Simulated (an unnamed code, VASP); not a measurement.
## Cr2O3 in VASP and in the unnamed code

INCAR

```
PREC = Accurate ; ENCUT = 520
EDIFF = 1E-7 ; ISMEAR = -1
SIGMA = 0.02 ; LREAL = False
LASPH = True ; NELM = 150
ALGO = Normal ; ISIF = 2
LWAVE = False ; LCHARG = True
ISPIN = 2 ; MAGMOM = 3 3 3 3 0 0 0 0 0 0
LORBIT = 11 ; LMAXMIX = 4
LDAU = True ; LDAUTYPE = 2
LDAUL = 2 -1 ; LDAUU = 4 0
LDAUJ = 0 0 ; LDAUPRINT = 1
GGA = PE ; LELF = True
LVHAR = True ; NBANDS = 57
```

The input KPOINTS:

```
Automatic mesh
0
Gamma
  4 4 4
```

Contents of POSCAR:

```
Cr2O3
1.0
    2.4754996200      1.4292303700      4.5218700000
   -2.4754996200      1.4292303700      4.5218700000
    0.0000000000     -2.8584607400      4.5218700000
Cr O
4 6
Direct
    0.3476600000      0.3476600000      0.3476600000
    0.1523400000      0.1523400000      0.1523400000
    0.6523400000      0.6523400000      0.6523400000
    0.8476600000      0.8476600000      0.8476600000
    0.5551000000      0.9449000000      0.2500000000
    0.2500000000      0.5551000000      0.9449000000
    0.9449000000      0.2500000000      0.5551000000
    0.4449000000      0.0551000000      0.7500000000
    0.7500000000      0.4449000000      0.0551000000
    0.0551000000      0.7500000000      0.4449000000
```

Input for the unnamed code:

```yaml
crystal:
  lattice:
    - [2.47549962, 1.42923037, 4.52187]
    - [-2.47549962, 1.42923037, 4.52187]
    - [0.0, -2.85846074, 4.52187]
  atoms:
    - { symbol: Cr, position: [0.34766, 0.34766, 0.34766], spin: 3.0 }
    - { symbol: Cr, position: [0.15234, 0.15234, 0.15234], spin: 3.0 }
    - { symbol: Cr, position: [0.65234, 0.65234, 0.65234], spin: 3.0 }
    - { symbol: Cr, position: [0.84766, 0.84766, 0.84766], spin: 3.0 }
    - { symbol: O, position: [0.5551, 0.9449, 0.25] }
    - { symbol: O, position: [0.25, 0.5551, 0.9449] }
    - { symbol: O, position: [0.9449, 0.25, 0.5551] }
    - { symbol: O, position: [0.4449, 0.0551, 0.75] }
    - { symbol: O, position: [0.75, 0.4449, 0.0551] }
    - { symbol: O, position: [0.0551, 0.75, 0.4449] }
magnetization:
  spin_polarized: true
hamiltonian:
  xc: pbe
  pseudopotentials: { kind: paw }
  hubbard: { sites: [{ species: Cr, l: d, u_eff: 4.0 }] }
basis:
  ecutwfc: 420
kpoints:
  mp_grid: { grid: [4, 4, 4] }
scf:
  occupations: { method: fermi_dirac, width: 0.02 }
  lower_state_search: "off"
output:
  forces: true
  stress: true
  write_density: true
  write_potential: true
  elf: true
  volumetric_format: npy
```

Alike in both runs: task single point; functional PBE; k mesh 4 × 4 × 4; occupations fermi-dirac, width 0.02 eV; collinear spin; Hubbard terms Cr d U = 4.0 eV.

```csv
,VASP,unnamed code
version,VASP 6.6.1,unnamed code
potentials or method,"VASP PAW PBE potentials, release 64 (Cr_pv, O)","PAW, plane waves, scalar-relativistic"
plane-wave cutoff (eV),520,420
valence electrons in the cell,84,92
```

|  | VASP | unnamed code | unnamed code less VASP |
| --- | --- | --- | --- |
| gap on the k mesh at the Fermi level (eV) | 2.98 | 2.63 | -0.354 |
| pressure (GPa) | 17.8 | 13.8 | -3.99 |
| traceless stress, the component that is largest in VASP (GPa) | -0.36 | -0.43 | -0.070 |
| rms of the force components (eV/Å) | 0.212 | 0.217 | +0.0050 |
| net moment per atom (μB) | 1.20 | 1.20 | 0.000 |
| size of the moment on the site where the two differ most (μB) | 2.98 | 2.48 | -0.495 |

Site moments also hang on the region over which each program counts them. The programs project onto different local orbitals, so the same U acts differently, and such runs can settle in different states. Atom by atom the forces differ by 0.048 eV/Å (rms over components). VASP's potentials hold 84 valence electrons a cell and the unnamed code's 92, so a difference there can come from the potentials and not from the codes.

Time and hardware:

- unnamed code: 6.8 s of wall time on 2 threads of an Intel Xeon Platinum 8488C (Sapphire Rapids), started by `dft run input.yaml --threads 2 --pin off --max-ram 5120MiB --backend cpu --events-out ev --progress --plain --runs-dir out`.

Each run was timed once on a shared host, so it is rough. A time includes anything else that the run computed. The unnamed code was a development build.
